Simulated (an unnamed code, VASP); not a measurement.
**RbTi: VASP beside the unnamed code**

```
Rb Ti
1.0
     3.97949    0.00000    0.00000
     0.00000    3.97949    0.00000
     0.00000    0.00000    3.97949
Rb Ti
1 1
Direct
  0.00000 0.00000 0.00000
  0.50000 0.50000 0.50000
```

Alike in both runs: task electric field gradients; functional PBEsol; k mesh 10 × 10 × 10; occupations fermi-dirac, width 0.03 eV; non-collinear spin, spin-orbit coupling.

|  | VASP | unnamed code |
| --- | --- | --- |
| version | VASP 6.6.1 | unnamed code |
| potentials or method | VASP PAW PBE potentials, release 64 (Rb_sv, Ti_sv) | PAW with the unnamed code's default frozen-core files, scalar-relativistic |
| plane-wave cutoff (eV) | 400 | 420 |
| valence electrons in the cell | 21 | 21 |

```tsv
	VASP	unnamed code	unnamed code less VASP
pressure (GPa)	0.2	0.4	+0.14
```

VASP's potentials were made for PBE, not for PBEsol.

How long it took:

- unnamed code: 39 s of wall time on 1 thread of an Intel Xeon at 2.5 GHz (Skylake/Cascade Lake), started by `dft run input.yaml --threads 1 --pin off --max-ram 2048MiB --backend cpu --events-out ev --progress --plain --runs-dir out`.

Each time is that of a single run on a host shared with other jobs, which can slow it. A time includes anything else that the run computed. The unnamed code was a development build. These times show the scale of the cost.
